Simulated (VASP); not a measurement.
Here is a VASP 6.6.1 calculation.

File POSCAR:

```
Fe
1.0
   -1.3080727857      1.3080727857      1.3080727857
    1.3080727857     -1.3080727857      1.3080727857
    1.3080727857      1.3080727857     -1.3080727857
Fe
1
Direct
    0.0000000000      0.0000000000      0.0000000000
```

Contents of INCAR.step1:

```
SYSTEM = Fe
  PREC = Accurate
  ENCUT = 520
  ISMEAR = -1
  SIGMA = 0.1
  LREAL = .FALSE.
  LASPH = .TRUE.
  NELM = 60
  NBANDS = 10
  GGA = PE
  ALGO = Normal
  EDIFF = 1E-4
  LWAVE = .TRUE.
  LCHARG = .FALSE.
```

Contents of INCAR.step2:

```
SYSTEM = Fe
  PREC = Accurate
  ENCUT = 520
  EDIFF = 1E-6
  ISMEAR = -1
  SIGMA = 0.1
  LREAL = .FALSE.
  LASPH = .TRUE.
  NELM = 60
  ALGO = Normal
  ISIF = 2
  LWAVE = .FALSE.
  LCHARG = .FALSE.
  METAGGA = R2SCAN
  LMIXTAU = .TRUE.
  NBANDS = 10
  ISTART = 1
```

KPOINTS

```
Automatic mesh
0
G
  26 26 26
  0 0 0
```

Potentials or basis: VASP PAW PBE potentials, release 64 (Fe).

Command:

```bash
$ cat potpaw_PBE.64/Fe/POTCAR > POTCAR
$ cp INCAR.step1 INCAR
$ mpirun -np 1 vasp_std > vasp.out
$ cp INCAR.step2 INCAR
$ mpirun -np 1 vasp_std > vasp.out
```

(1) What does it give for the band gap on the k mesh?

(2) Predict the pressure.

Answers

(1) zero (band 4 reaches 9.80 eV, above the bottom of band 5 at 7.11 eV).

(2) 51.4 GPa.

Caveat: the PAW data sets were made with another functional, which shifts forces and pressure a little; the run has no spin polarisation.

Timing: the r2SCAN single point behind this took 1.9 min of wall time on one MPI rank of AMD EPYC 9R45 (Zen 5). The host was shared with other jobs.
